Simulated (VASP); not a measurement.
The system is C.

```xyz
2
Lattice="2.1200 0.0000 0.0000 -1.0600 1.8360 0.0000 0.0000 0.0000 3.4620" Properties=species:S:1:pos:R:3 pbc="T T T"
C     0.0000    1.2240    0.8655
C     1.0600    0.6120    2.5965
```

| Quantity | Value |
| --- | --- |
| Program | VASP 6.6.1 |
| Task | relaxation of cell and atoms |
| Functional | PBE |
| Potentials or basis | VASP PAW PBE potentials, release 64 (C) |
| Cutoff | 600 eV |
| k mesh | 13 × 13 × 7 |
| Occupations | fermi-dirac, width 0.1 eV |
| Spin | no spin polarisation |

At the start: pressure 4.0 GPa; volume 6.74 Å³/atom.

Question: Where does the relaxation end?

Answer: Over 27 steps the energy falls by 390.7 meV/atom and the volume is 6.85 Å³/atom (+1.7 %); space group P6_3/mmc (No. 194, to 0.1 Å) before and after.

The path:
| step | energy change (eV) | largest force (eV/Å) | pressure (GPa) | volume (Å³) |
| --- | --- | --- | --- | --- |
| 1 | 0.0000 | 0.0000 | 4.00 | 13.47 |
| 2 | -0.0044 | 0.0000 | 0.28 | 13.81 |
| 3 | -0.0044 | 0.0000 | -0.03 | 13.83 |
| 4 | -0.0046 | 0.0000 | -0.05 | 13.84 |
| 5 | -0.0057 | 0.0000 | -0.07 | 13.85 |
| 6 | -0.0097 | 0.0000 | 0.00 | 13.87 |
| 7 | -0.0248 | 0.0000 | 0.20 | 13.91 |
| 8 | -0.0826 | 0.0000 | -0.29 | 13.95 |
| 9 | -0.1843 | 0.0000 | -1.04 | 13.97 |
| 10 | -0.4167 | 0.0000 | 2.19 | 13.68 |
| 11 | 0.3193 | 0.0000 | 84.44 | 12.08 |
| 12 | -0.6343 | 0.0000 | 6.18 | 13.45 |
| 13 | -0.7095 | 0.0000 | 20.72 | 12.85 |
| 14 | -0.7537 | 0.0000 | 6.12 | 13.12 |
| 15 | -0.7596 | 0.0000 | 10.96 | 13.02 |
| 16 | -0.7520 | 0.0000 | 13.78 | 12.97 |
| 17 | -0.7606 | 0.0000 | 11.37 | 13.07 |
| 18 | -0.7762 | 0.0000 | 4.72 | 13.36 |
| 19 | -0.7736 | 0.0000 | -1.82 | 13.96 |
| 20 | -0.7779 | 0.0000 | -0.75 | 13.71 |
| 21 | -0.7788 | 0.0000 | 1.49 | 13.53 |
| 22 | -0.7789 | 0.0000 | 0.88 | 13.57 |
| 23 | -0.7789 | 0.0000 | 1.07 | 13.56 |
| 24 | -0.7796 | 0.0000 | 0.87 | 13.58 |
| 25 | -0.7810 | 0.0000 | 0.31 | 13.66 |
| 26 | -0.7804 | 0.0000 | -0.64 | 13.80 |
| 27 | -0.7813 | 0.0000 | -0.08 | 13.71 |

Final structure:
```yaml
crystal:
  lattice:
    - [1.72179, 0.00000, 0.00000]
    - [-0.86090, 1.49112, 0.00000]
    - [0.00000, 0.00000, 5.33937]
  atoms:
    - { symbol: C, position: [0.33333, 0.66667, 0.25000] }
    - { symbol: C, position: [0.66667, 0.33333, 0.75000] }
```

Caveat: a cell axis changed by over 15 % at a fixed basis, so the end point is rough.

The PBE cell relaxation behind this (2 atoms in its input) needed 1.9 min of wall time on one MPI rank of Intel Xeon 8259CL. Launch command: `mpirun -np 1 vasp_std > vasp.out`. The host was shared with other jobs, which can slow a run.
